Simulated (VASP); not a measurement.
# DyAgH2 in VASP: further runs

The runs below take DyAgH2 through single point, with PBE.

All numbers are computed with VASP 6.6.1; they aren't measurements. Logs are shortened: lines on timing, memory, paths and dates and some standing lists are left out, and cuts for length are marked.

### 1 The cell of the first run

Symmetry: Pmma, No. 51, orthorhombic system. Conventional cell: a = 4.912 Å, b = 3.579 Å, c = 5.890 Å, α = 90.00°, β = 90.00°, γ = 90.00°. Dy (site symmetry mm2) has 7 H at 2.19 to 2.46 Å within 2.9 Å. Ag (site symmetry mm2) has 4 H at 2.17 to 2.59 Å and 2 Ag at 2.79 Å within 2.9 Å. Within 3.2 Å of H (site symmetry 2/m) lie 6 H at 2.42 to 2.46 Å and 4 Dy at 2.45 Å and 2 Ag at 2.59 Å. Within 2.9 Å of H (site symmetry mm2) lie 2 Ag at 2.17 Å and 3 Dy at 2.19 to 2.46 Å and 4 H at 2.42 Å.

The cell was generated, and may not be a known phase.

### 2 Single point, PBE

The input, INCAR:

```
PREC = Accurate
ENCUT = 500
EDIFF = 1E-6
ISMEAR = 0
SIGMA = 0.2
LREAL = False
LASPH = True
NELM = 200
ALGO = Normal
ISIF = 2
LWAVE = False
LCHARG = False
GGA = PE
NBANDS = 32
GGA_COMPAT = False
LMAXMIX = 6
```

The input, KPOINTS:

```
regular mesh
0
Gamma
  4 4 3
```

The input, POSCAR:

```
DyAgH2
1.0
    4.9122952821      0.0000000000      0.0000000000
    0.0000000000      3.5787992462      0.0000000000
    0.0000000000      0.0000000000      5.8896794991
Dy Ag H
2 2 4
Direct
    0.2500000000      0.5000000000      0.8083223313
    0.7500000000      0.5000000000      0.1916776687
    0.2500000000      0.0000000000      0.3876525710
    0.7500000000      0.0000000000      0.6123474290
    0.5000000000      0.0000000000      0.0000000000
    0.0000000000      0.0000000000      0.0000000000
    0.2500000000      0.5000000000      0.1801164723
    0.7500000000      0.5000000000      0.8198835277
```

Potentials or basis: VASP PAW PBE potentials, release 64 (Dy_3, Ag, H), 4f in core.

Launch:

```sh
> cat potpaw_PBE.64/Dy_3/POTCAR potpaw_PBE.64/Ag/POTCAR potpaw_PBE.64/H/POTCAR > POTCAR
> mpirun -np 1 vasp_std > vasp.out
```

OUTCAR:

```text
PREC = Accurate
   ENCUT = 500
   EDIFF = 1E-6
   ISMEAR = 0
   LREAL = False
   LASPH = True
   NELM = 200
   ISIF = 2
   GGA = PE

 ion  position               nearest neighbor table
   1  0.250  0.500  0.808-   7 2.19   3 3.06   3 3.06   4 3.25   4 3.25   4 3.25   4 3.25   2 3.34
                             2 3.34
   2  0.750  0.500  0.192-   8 2.19   4 3.06   4 3.06   3 3.25   3 3.25   3 3.25   3 3.25   1 3.34
                             1 3.34
   3  0.250  0.000  0.388-   7 2.17   7 2.17   4 2.79   4 2.79   1 3.06   1 3.06   2 3.25   2 3.25
                             2 3.25   2 3.25
   4  0.750  0.000  0.612-   8 2.17   8 2.17   3 2.79   3 2.79   2 3.06   2 3.06   1 3.25   1 3.25
                             1 3.25   1 3.25
   5  0.500  0.000  0.000-
   6  0.000  0.000  0.000-
   7  0.250  0.500  0.180-   3 2.17   3 2.17   1 2.19
   8  0.750  0.500  0.820-   4 2.17   4 2.17   2 2.19

  LATTYP: Found a simple orthorhombic cell.
 ALAT       =     3.5787992462
 B/A-ratio  =     1.3726099019
 C/A-ratio  =     1.6457138537

  Lattice vectors:

 A1 = (   0.0000000000,  -3.5787992462,   0.0000000000)
 A2 = (   4.9122952821,   0.0000000000,   0.0000000000)
 A3 = (   0.0000000000,   0.0000000000,   5.8896794991)

Analysis of symmetry for initial positions (statically):
=====================================================================
 Subroutine PRICEL returns:
 Original cell was already a primitive cell.

 Routine SETGRP: Setting up the symmetry group for a
 simple orthorhombic supercell.

 Subroutine GETGRP returns: Found  8 space group operations
 (whereof  4 operations were pure point group operations)
 out of a pool of  8 trial point group operations.

The static configuration has the point symmetry C_2h.
 The point group associated with its full space group is D_2h.

Analysis of symmetry for dynamics (positions and initial velocities):
=====================================================================
 Subroutine PRICEL returns:
 Original cell was already a primitive cell.

 Routine SETGRP: Setting up the symmetry group for a
 simple orthorhombic supercell.

 Subroutine GETGRP returns: Found  8 space group operations
 (whereof  4 operations were pure point group operations)
 out of a pool of  8 trial point group operations.

The dynamic configuration has the point symmetry C_2h.
 The point group associated with its full space group is D_2h.

 Subroutine INISYM returns: Found  8 space group operations
[... 106 lines left out ...]
   IBRION =     -1    ionic relax: 0-MD 1-quasi-New 2-CG
   NFREE  =      0    steps in history (QN), initial steepest desc. (CG)
   ISIF   =      2    stress and relaxation
   ISYM   =      2    0-nonsym 1-usesym 2-fastsym
   POTIM  = 0.5000    time-step for ionic-motion
   TEBEG  =    0.0;   TEEND  =   0.0 temperature during run
   PSTRESS=    0.0 pullay stress
   NELECT =      44.0000    total number of electrons
   NUPDOWN=      -1.0000    fix difference up-down
   EMIN   =  10.00;   EMAX   =-10.00  energy-range for DOS
   EFERMI =   0.00;   METHOD = LEGACY
   ISMEAR =     0;   SIGMA  =   0.20  broadening in eV -4-tet -1-fermi 0-gaus
   EFERMI_NEDOS =   21; number of points for ismear=-14 and -15
   IALGO  =     38    algorithm
   IMIX   =      4    mixing-type and parameters
     AMIX     =   0.40;   BMIX     =  1.00
     AMIX_MAG =   1.60;   BMIX_MAG =  1.00
  volume/ion in A,a.u.               =      12.94        87.34
  Fermi-wavevector in a.u.,A,eV,Ry     =   1.230801  2.325877 20.611078  1.514872
  Thomas-Fermi vector in A             =   2.365636
   LORBIT       =      0    0 simple, 1 ext, 2 COOP (PROOUT), +10 PAW based schemes
   GGA     = PE    functional components
   LHFCALC =     F    Hartree Fock is set to
   AEXX    =    0.0000 exact exchange contribution
   IVDW    =     0    specifies the selected vdW correction
   LEPSILON=     F    determine dielectric tensor
   LRPA    =     F    only Hartree local field effects (RPA)
 non-spin polarized calculation
 Gauss-broadening in eV      SIGMA  =   0.20
  energy-cutoff  :      500.00
  volume of cell :      103.54
 maximum number of plane-waves:      2646
 NGX is ok and might be reduce to    36
   NGX = 17   NGY = 13   NGZ = 21

 number of electron      44.0000002 magnetization

 Free energy of the ion-electron system (eV)
  ---------------------------------------------------
  ext. energy  EPLUGINS =         0.00000000
  ---------------------------------------------------
  free energy    TOTEN  =       -30.22704763 eV

  energy without entropy =      -30.18393574  energy(sigma->0) =      -30.20549169

 E-fermi :   5.3569     XC(G=0): -10.9295

 val. band max:        5.2907638557   @ k =   0.5000   0.5000   0.3333
 cond. band min:       5.3724511921   @ k =   0.0000   0.2500   0.3333
 fundamental gap:      0.0816873364
 Fermi energy:         5.3569339509

 k-point     1 :       0.0000    0.0000    0.0000
  band No.  band energies     occupation
      1     -18.5894      2.00000
      2     -18.5069      2.00000
      3     -18.2566      2.00000
      4     -18.2450      2.00000
      5     -18.2131      2.00000
      6     -18.1783      2.00000
[... 619 lines left out ...]
     31      11.0164      0.00000
     32      11.0164      0.00000

------------------------ aborting loop because EDIFF is reached ----------------------------------------

  FORCE on cell =-STRESS in cart. coord.  units (eV):
  Direction    XX          YY          ZZ          XY          YZ          ZX
  --------------------------------------------------------------------------------------
  -------------------------------------------------------------------------------------
  Total       -0.1487631     -0.2392883     -0.1754562      0.0000000      0.0000000     -0.0000000
  in kB       -2.3019315     -3.7027008     -2.7149750      0.0000000      0.0000000     -0.0000000
  external PRESSURE =      -2.9065358 kB  Pullay stress =       0.0000000 kB

 VOLUME and BASIS-vectors are now :
 -----------------------------------------------------------------------------
  energy-cutoff  :      500.00
  volume of cell :      103.54
      direct lattice vectors                 reciprocal lattice vectors
     4.912295282  0.000000000  0.000000000     0.203570824  0.000000000  0.000000000
     0.000000000  3.578799246  0.000000000     0.000000000  0.279423329  0.000000000
     0.000000000  0.000000000  5.889679499     0.000000000  0.000000000  0.169788526

 POSITION                                       TOTAL-FORCE (eV/Angst)
 -----------------------------------------------------------------------------------
      1.22807      1.78940      4.76076         0.000000     -0.000000     -0.048904
      3.68422      1.78940      1.12892         0.000000     -0.000000      0.048904
      1.22807      0.00000      2.28315        -0.000000     -0.000000     -0.005416
      3.68422      0.00000      3.60653         0.000000     -0.000000      0.005416
      2.45615      0.00000      0.00000         0.000000     -0.000000      0.000000
      0.00000      0.00000      0.00000         0.000000     -0.000000      0.000000
      1.22807      1.78940      1.06083         0.000000      0.000000     -0.004408
      3.68422      1.78940      4.82885         0.000000     -0.000000      0.004408
 -----------------------------------------------------------------------------------
    total drift:                                0.000000      0.000000      0.000000

  FREE ENERGIE OF THE ION-ELECTRON SYSTEM (eV)
  ---------------------------------------------------
  free  energy   TOTEN  =       -30.2270476312 eV

  energy  without entropy=      -30.1839357397  energy(sigma->0) =      -30.20549169
```

stdout:

```text
POSCAR found type information on POSCAR DyAgH
 POSCAR found :  3 types and       8 ions
 scaLAPACK will be used
 LDA part: xc-table for (Slater+PW92), standard interpolation
 POSCAR, INCAR and KPOINTS ok, starting setup
 FFT: planning ... GRIDC
 FFT: planning ... GRID_SOFT
 FFT: planning ... GRID
 WAVECAR not read
 entering main loop
```

Wall time 60 s (1 thread of AMD EPYC 7R13 (Zen 3), shared host); peak memory 0.21 GiB.

What came out:

```yaml
Free_energy: -30.2270 eV
Pressure: -0.3 GPa
Largest_force: 0.049 eV/Å
Band_gap_on_the_k_mesh: zero (bands 22 and 23 overlap by 0.73 eV)
```

Forces on the atoms (eV/Å):
```
Dy   0.000  0.000 -0.049
Dy   0.000  0.000  0.049
Ag   0.000  0.000 -0.005
Ag   0.000  0.000  0.005
H    0.000  0.000  0.000
H    0.000  0.000  0.000
H    0.000  0.000 -0.004
H    0.000  0.000  0.004
```

Levels at points of the mesh, in eV from the Fermi level:
```csv
k point,band 18,band 19,band 20,band 21,band 22,band 23,band 24,band 25,band 26,band 27
"(0.00, 0.00, 0.00)",-4.11,-2.96,-2.82,-1.80,-0.34,-0.26,2.56,2.76,2.90,4.01
"(0.50, 0.00, 0.00)",-4.26,-2.26,-2.26,-1.90,-1.90,0.94,0.94,2.36,2.36,2.72
"(0.00, 0.50, 0.00)",-4.02,-3.76,-3.58,-2.42,-0.10,0.61,2.08,2.14,3.12,3.26
"(0.50, 0.50, 0.00)",-3.90,-3.54,-3.54,-1.41,-1.41,0.36,0.36,1.98,1.98,2.68
```

Caveat: the k points lie up to 0.44 Å⁻¹ apart, too coarse for converged energies and pressures of a metal; spin-orbit coupling is left out, which moves the levels of the heavy elements; the 4f electrons are frozen in the core, so they carry no moment and show no levels. Spin polarisation is off, so any magnetic state and its effect on volume and gap are missing.

### 3 Single point, PBE

This run uses another cell than the first one, of 12.80 Å³/atom.

The input, INCAR:

```
  PREC = Accurate
  ENCUT = 500
  EDIFF = 1E-6
  ISMEAR = 0
  SIGMA = 0.2
  LREAL = F
  LASPH = T
  NELM = 200
  ALGO = Normal
  ISIF = 2
  LWAVE = F
  LCHARG = F
  GGA = PE
  NBANDS = 32
  GGA_COMPAT = F
  LMAXMIX = 6
```

The input, KPOINTS:

```
Automatic mesh
0
Gamma
  6 4 4
```

The input, POSCAR:

```
DyAgH2
1.0
    0.0000000000     -3.5659175304      0.0000000000
   -4.9363304936      0.0000000000      0.0000000000
    0.0000000000      0.0000000000     -5.8166552852
Dy Ag H
2 2 4
Direct
    0.5000000000      0.7500000000      0.1951559651
    0.5000000000      0.2500000000      0.8048440349
    0.0000000000      0.7500000000      0.6159866312
    0.0000000000      0.2500000000      0.3840133688
    0.0000000000      0.5000000000      0.0000000000
    0.0000000000      0.0000000000      0.0000000000
    0.5000000000      0.7500000000      0.8178740420
    0.5000000000      0.2500000000      0.1821259580
```

Potentials or basis: VASP PAW PBE potentials, release 64 (Dy_3, Ag, H), 4f in core.

Launch:

```sh
> cat potpaw_PBE.64/Dy_3/POTCAR potpaw_PBE.64/Ag/POTCAR potpaw_PBE.64/H/POTCAR > POTCAR
> mpirun -np 1 vasp_std > vasp.out
```

It took 99 s on 1 thread of AMD EPYC 7R13 (Zen 3), shared host; peak memory 0.23 GiB.

Results (log left out):

* Free energy: -30.2307 eV
* Pressure: 0.2 GPa
* Largest force: 0.035 eV/Å
* Band gap on the k mesh: zero (bands 22 and 23 overlap by 1.00 eV)

Forces in eV/Å, atoms in the order of the input:
```
Dy   0.000  0.000  0.035
Dy   0.000  0.000 -0.035
Ag   0.000  0.000  0.007
Ag   0.000  0.000 -0.007
H    0.000  0.000  0.000
H    0.000  0.000  0.000
H    0.000  0.000  0.010
H    0.000  0.000 -0.010
```

Stress tensor (GPa, compression positive):
```
0.13 0.00 0.00
0.00 0.22 0.00
0.00 0.00 0.29
```

Levels at points of the mesh, in eV from the Fermi level:
| k point | band 19 | band 20 | band 21 | band 22 | band 23 | band 24 | band 25 | band 26 |
| --- | --- | --- | --- | --- | --- | --- | --- | --- |
| (0.00, 0.00, 0.00) | -3.08 | -2.84 | -1.80 | -0.38 | -0.38 | 2.55 | 2.73 | 2.84 |
| (0.50, 0.00, 0.00) | -3.88 | -3.69 | -2.51 | -0.14 | 0.49 | 1.97 | 2.25 | 2.91 |
| (0.00, 0.50, 0.00) | -2.30 | -2.30 | -1.95 | -1.95 | 0.86 | 0.86 | 2.33 | 2.33 |
| (0.50, 0.50, 0.00) | -3.69 | -3.69 | -1.48 | -1.48 | 0.30 | 0.30 | 1.97 | 1.97 |
| (0.00, 0.00, 0.50) | -3.08 | -2.91 | -2.41 | -0.17 | 0.24 | 1.44 | 2.35 | 2.64 |
| (0.50, 0.00, 0.50) | -3.30 | -2.91 | -2.72 | -0.12 | 0.27 | 0.77 | 2.15 | 2.18 |
| (0.00, 0.50, 0.50) | -3.94 | -3.94 | -1.14 | -1.14 | 0.40 | 0.40 | 1.63 | 1.63 |
| (0.50, 0.50, 0.50) | -2.96 | -2.96 | -1.53 | -1.53 | -0.33 | -0.33 | 1.84 | 1.84 |

Caveat: spin-orbit coupling is left out, which moves the levels of the heavy elements; the 4f electrons are frozen in the core, so they carry no moment and show no levels. Spin polarisation is off, so any magnetic state and its effect on volume and gap are missing.

### 4 Single point, PBE

The input, INCAR:

```
PREC     = Accurate       # precision mode
ENCUT    = 500            # plane-wave cutoff, eV
EDIFF    = 1E-6           # SCF threshold, eV
ISMEAR   = 0              # smearing method
SIGMA    = 0.1            # smearing width, eV
LREAL    = F              # projectors in reciprocal space
LASPH    = T              # aspherical terms in the spheres
NELM     = 200            # most SCF steps
ALGO     = Normal         # electronic algorithm
ISIF     = 2              # what is computed and relaxed
LWAVE    = F              # write WAVECAR
LCHARG   = F              # write CHGCAR
GGA      = PE             # functional
NBANDS   = 32             # bands
GGA_COMPAT= F            
LMAXMIX  = 6              # l up to which the mixer works
```

The input, KPOINTS:

```
regular mesh
0
Gamma
  4 6 4
```

The input, POSCAR:

```
DyAgH2
1.0
    4.9122952821      0.0000000000      0.0000000000
    0.0000000000      3.5787992462      0.0000000000
    0.0000000000      0.0000000000      5.8896794991
Dy Ag H
2 2 4
Direct
    0.2500000000      0.5000000000      0.8083223313
    0.7500000000      0.5000000000      0.1916776687
    0.2500000000      0.0000000000      0.3876525710
    0.7500000000      0.0000000000      0.6123474290
    0.5000000000      0.0000000000      0.0000000000
    0.0000000000      0.0000000000      0.0000000000
    0.2500000000      0.5000000000      0.1801164723
    0.7500000000      0.5000000000      0.8198835277
```

Launch:

```sh
> cat potpaw_PBE.64/Dy_3/POTCAR potpaw_PBE.64/Ag/POTCAR potpaw_PBE.64/H/POTCAR > POTCAR
> mpirun -np 1 vasp_std > vasp.out
```

Wall time 1.7 min (1 thread of AMD EPYC 7R13 (Zen 3), shared host); peak memory 0.24 GiB.

It converged, with:

| Property | Result |
| --- | --- |
| Free energy | -30.2104 eV |
| Pressure | -0.4 GPa |
| Largest force | 0.114 eV/Å |
| Band gap on the k mesh | zero (bands 22 and 23 overlap by 1.05 eV) |

Forces on the atoms (eV/Å):
```
Dy   0.000  0.000 -0.114
Dy   0.000  0.000  0.114
Ag   0.000  0.000 -0.005
Ag   0.000  0.000  0.005
H    0.000  0.000  0.000
H    0.000  0.000  0.000
H    0.000  0.000  0.019
H    0.000  0.000 -0.019
```

Stress tensor (GPa, compression positive):
```
 0.24  0.00  0.00
 0.00 -0.96  0.00
 0.00  0.00 -0.52
```

Levels at points of the mesh, in eV from the Fermi level:
```tsv
k point	band 20	band 21	band 22	band 23	band 24	band 25
(0.00, 0.00, 0.00)	-2.92	-1.90	-0.43	-0.36	2.46	2.66
(0.50, 0.00, 0.00)	-2.36	-1.99	-1.99	0.84	0.84	2.26
(0.00, 0.50, 0.00)	-3.68	-2.51	-0.19	0.51	1.98	2.04
(0.50, 0.50, 0.00)	-3.64	-1.50	-1.50	0.25	0.25	1.88
(0.00, 0.00, 0.50)	-2.93	-2.50	-0.11	0.21	1.47	2.32
(0.50, 0.00, 0.50)	-3.89	-1.23	-1.23	0.39	0.39	1.61
(0.00, 0.50, 0.50)	-2.89	-2.77	-0.04	0.12	0.73	1.97
(0.50, 0.50, 0.50)	-2.95	-1.53	-1.53	-0.37	-0.37	1.76
```

Caveat: spin-orbit coupling is left out, which moves the levels of the heavy elements; the 4f electrons are frozen in the core, so they carry no moment and show no levels.

### 5 Single point, PBE

This run uses another cell than the first one, of 12.79 Å³/atom.

The input, INCAR:

```
SYSTEM = DyAgH2
PREC     = Accurate       ! precision mode
ENCUT    = 500            ! plane-wave cutoff, eV
EDIFF    = 1E-6           ! SCF threshold, eV
ISMEAR   = 0              ! smearing method
SIGMA    = 0.2            ! smearing width, eV
LREAL    = .FALSE.        ! projectors in reciprocal space
LASPH    = .TRUE.         ! aspherical terms in the spheres
NELM     = 200            ! most SCF steps
ALGO     = Normal         ! electronic algorithm
ISIF     = 2              ! what is computed and relaxed
LWAVE    = .FALSE.        ! write WAVECAR
LCHARG   = .FALSE.        ! write CHGCAR
GGA      = PE             ! functional
NBANDS   = 32             ! bands
GGA_COMPAT= .FALSE.      
LMAXMIX  = 6              ! l up to which the mixer works
```

The input, KPOINTS:

```
Automatic mesh
0
G
  6 4 4
  0 0 0
```

The input, POSCAR:

```
DyAgH2
1.0
   -0.0006769516     -3.5600347606     -0.0019995865
   -4.9363066334     -0.0008240396     -0.0016645870
   -0.0018631588     -0.0031713763     -5.8242678068
Dy Ag H
2 2 4
Direct
    0.5007088794      0.7495553152      0.1940700198
    0.4993113927      0.2495001629      0.8059533155
   -0.0003982045      0.7493330925      0.6158753600
    0.0004446827      0.2494390482      0.3841293508
   -0.0000899898      0.5000036916     -0.0008176141
    0.0000310985      0.0000078174      0.0007428225
    0.5001439650      0.7515049119      0.8172031855
    0.4998481759      0.2506559602      0.1828435599
```

Launch:

```sh
> cat potpaw_PBE.64/Dy_3/POTCAR potpaw_PBE.64/Ag/POTCAR potpaw_PBE.64/H/POTCAR > POTCAR
> mpirun -np 1 vasp_std > vasp.out
```

Run time: 1.9 min. Hardware: 1 thread of Intel Xeon Platinum 8559C (Emerald Rapids), shared host; peak memory 0.29 GiB.

The run converged. Its results:

* Free energy: -30.2309 eV
* Pressure: 0.2 GPa
* Largest force: 0.029 eV/Å
* Band gap on the k mesh: zero (bands 22 and 23 overlap by 1.00 eV)

Forces on the atoms (eV/Å):
```
Dy  -0.002  0.000 -0.016
Dy  -0.001  0.000  0.016
Ag   0.000  0.000  0.028
Ag   0.000  0.001 -0.029
H    0.000 -0.001 -0.001
H    0.000  0.000  0.001
H    0.002  0.000  0.001
H    0.001  0.000 -0.001
```

Stress tensor (GPa, compression positive):
```
 0.18 -0.02 -0.02
-0.02  0.26 -0.01
-0.02 -0.01  0.29
```

Levels at points of the mesh, in eV from the Fermi level:
```tsv
k point	band 19	band 20	band 21	band 22	band 23	band 24	band 25	band 26
(0.00, 0.00, 0.00)	-3.09	-2.86	-1.80	-0.39	-0.38	2.56	2.73	2.84
(0.50, 0.00, 0.00)	-3.90	-3.68	-2.49	-0.16	0.50	1.96	2.25	2.94
(0.00, 0.50, 0.00)	-2.31	-2.31	-1.95	-1.95	0.84	0.84	2.33	2.33
(0.50, 0.50, 0.00)	-3.68	-3.67	-1.48	-1.47	0.29	0.30	1.97	1.97
(0.00, 0.00, 0.50)	-3.08	-2.92	-2.42	-0.17	0.22	1.45	2.36	2.63
(0.50, 0.00, 0.50)	-3.29	-2.89	-2.75	-0.11	0.27	0.76	2.13	2.21
(0.00, 0.50, 0.50)	-3.94	-3.93	-1.15	-1.14	0.38	0.38	1.64	1.64
(0.50, 0.50, 0.50)	-2.96	-2.95	-1.51	-1.51	-0.33	-0.32	1.83	1.84
```

Caveat: spin-orbit coupling is left out, which moves the levels of the heavy elements; the 4f electrons are frozen in the core, so they carry no moment and show no levels. Spin polarisation is off, so any magnetic state and its effect on volume and gap are missing.

### 6 Overview

```tsv
cell	k mesh	smearing	gap on the mesh (eV)	pressure (GPa)	largest force (eV/Å)
a = 4.912, b = 3.579, c = 5.890 Å, 8 atoms, atomic positions A	4 × 4 × 3	gaussian 0.2 eV	none	-0.3	0.05
a = 3.566, b = 4.936, c = 5.817 Å, 8 atoms, atomic positions B	6 × 4 × 4	gaussian 0.2 eV	none	0.2	0.03
a = 4.912, b = 3.579, c = 5.890 Å, 8 atoms, atomic positions A	4 × 6 × 4	gaussian 0.1 eV	none	-0.4	0.11
a = 3.560, b = 4.936, c = 5.824 Å, angles 90.0°, 8 atoms, atomic positions C	6 × 4 × 4	gaussian 0.2 eV	none	0.2	0.03
```

Alike in all rows: task single point; level PBE; potentials or basis VASP PAW PBE potentials, release 64 (Dy_3, Ag, H), 4f in core; no spin polarisation; cutoff (eV) 500.

Caveats: some runs use coarse meshes; spin-orbit coupling is left out, which moves the levels of the heavy elements; the 4f electrons are frozen in the core, so they carry no moment and show no levels.

Absolute energies hang on the potentials; compare differences alone.

The gap in the log of VASP goes by the Fermi energy; the results here count the filled bands.